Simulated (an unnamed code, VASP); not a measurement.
# One calculation of Ge, two programs

```
Ge
1.0
     1.46376   -3.66158    0.00000
     1.46376    3.66158    0.00000
     0.00000    0.00000    3.70943
Ge
2
Cartesian
  1.4638 -2.6301 0.9274
  1.4638 2.6301 2.7821
```

Alike in both runs: functional PBE; k mesh 20 × 20 × 16; occupations gaussian, width 0.1 eV; no spin polarisation.

The unnamed code relaxed the structure, and its values are those at the end. VASP's run is a single point on that final structure, the one shown.

```csv
,VASP,unnamed code
version,VASP 6.6.1,unnamed code
potentials or method,"VASP PAW PBE potentials, release 64 (Ge_d)","scalar-relativistic, plane waves, PAW"
plane-wave cutoff (eV),520,420
valence electrons in the cell,28,28
```

VASP gave:

```
gap on the k mesh at the Fermi level (eV) : none
pressure (GPa)                            : 0.1
```

Q: Which values does the unnamed code return?

A: gap on the k mesh at the Fermi level (eV): none; pressure (GPa): 0.0.

A gap of «none» marks a metal or a gap that the smearing closes.
